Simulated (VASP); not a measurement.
The system is Cd2SeS.

```xyz
4
Lattice="4.2977 0.0000 0.0000 -2.1488 3.7219 0.0000 0.0000 0.0000 7.0079" Properties=species:S:1:pos:R:3 pbc="T T T"
Cd    0.0000    0.0000    3.4354
Cd    0.0000    2.4813    0.0676
Se    0.0000    2.4813    4.3851
S     0.0000    0.0000    0.8576
```

| Quantity | Value |
| --- | --- |
| Program | VASP 6.6.1 |
| Task | relaxation of cell and atoms |
| Functional | PBEsol |
| Potentials or basis | VASP PAW PBE potentials, release 64 (Cd, Se, S) |
| Cutoff | 600 eV |
| k mesh | 9 × 9 × 6 |
| Occupations | gaussian, width 0.02 eV |
| Spin | no spin polarisation |

At the start: pressure -2.7 GPa; volume 28.02 Å³/atom.

Question: Where does the relaxation end?

Answer: Over 9 steps the energy falls by 13.4 meV/atom and the volume is 26.53 Å³/atom (-5.3 %); space group P3m1 (No. 156, to 0.05 Å).

Step by step:
| step | energy change (eV) | largest force (eV/Å) | pressure (GPa) | volume (Å³) |
| --- | --- | --- | --- | --- |
| 1 | 0.0000 | 0.0320 | -2.70 | 112.09 |
| 2 | -0.0489 | 0.0631 | 0.86 | 104.60 |
| 3 | -0.0529 | 0.0493 | 0.00 | 106.13 |
| 4 | -0.0529 | 0.0504 | 0.07 | 106.02 |
| 5 | -0.0532 | 0.0357 | 0.07 | 106.00 |
| 6 | -0.0535 | 0.0162 | 0.08 | 105.95 |
| 7 | -0.0535 | 0.0071 | 0.08 | 105.96 |
| 8 | -0.0535 | 0.0043 | -0.07 | 106.23 |
| 9 | -0.0535 | 0.0048 | 0.00 | 106.11 |

Final structure:
```yaml
crystal:
  lattice:
    - [4.21810, 0.00000, 0.00000]
    - [-2.10905, 3.65298, 0.00000]
    - [0.00000, 0.00000, 6.88622]
  atoms:
    - { symbol: Cd, position: [0.00000, 0.00000, 0.48891] }
    - { symbol: Cd, position: [0.33333, 0.66667, 0.01066] }
    - { symbol: Se, position: [0.33333, 0.66667, 0.62687] }
    - { symbol: S, position: [0.00000, 0.00000, 0.12156] }
```

Caveat: the PAW data sets were made with another functional, which shifts forces and pressure a little.

Time and hardware: the PBEsol cell relaxation behind this (4 atoms in its input) needed 11 min of wall time on one MPI rank of AMD EPYC 9R45 (Zen 5). The command was `mpirun -np 1 vasp_std > vasp.out`. The host was shared with other jobs.
